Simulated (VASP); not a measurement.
Runs of VASP 6.6.1 on SnO. The structure is that of space group P4/nmm (No. 129), or close to it. The cells are those of the table. 

| cell | k mesh | cutoff (eV) | gap on the mesh (eV) | pressure (GPa) | largest force (eV/Å) |
| --- | --- | --- | --- | --- | --- |
| a = 3.862, b = 3.862, c = 4.611 Å, 4 atoms | 12 × 12 × 10 | 520 | (b) | -0.4 | 0.26 |
| a = 3.862, b = 3.862, c = 4.682 Å, 4 atoms | 15 × 15 × 12 | 600 | 0.16 | -1.6 | 0.01 |
| a = 3.862, b = 3.862, c = 4.682 Å, 4 atoms | 12 × 12 × 10 | 520 | 0.10 | -1.6 | 0.01 |
| a = 3.805, b = 3.805, c = 4.824 Å, 4 atoms | 12 × 12 × 10 | 520 | none | -1.0 | 0.18 |
| a = 3.748, b = 3.748, c = 4.896 Å, 4 atoms | 12 × 12 × 10 | 520 | none | (a) | 0.12 |
| a = 3.748, b = 3.748, c = 4.824 Å, 4 atoms | 12 × 12 × 10 | 520 | none | 2.2 | 0.18 |

Alike in all rows: task single point; level PBEsol; potentials or basis VASP PAW PBE potentials, release 64 (Sn_d, O); no spin polarisation; smearing gaussian 0.15 eV.

Q: Fill in the values left out.

A: (a) 0.9; (b) 0.13.

Caveats: semilocal functionals underestimate gaps, and a narrow one can read as zero; the PAW data sets were made with another functional, which shifts forces and pressure a little; spin-orbit coupling is left out, which moves the levels of the heavy elements.

A k mesh can miss the band edges, and the runs leave out spin-orbit coupling on Sn.

A gap of «none» marks levels without a gap at the run's occupations.

Timing: 6 timed runs behind this (PBEsol single point; inputs of 4 atoms) needed 3.5 to 4.2 min of wall time each (median 3.8 min), on one MPI rank of AMD EPYC 9R45 (Zen 5) or Intel Xeon 8481C. Launch command: `mpirun -np 1 vasp_std > vasp.out`. The hosts were shared with other jobs.
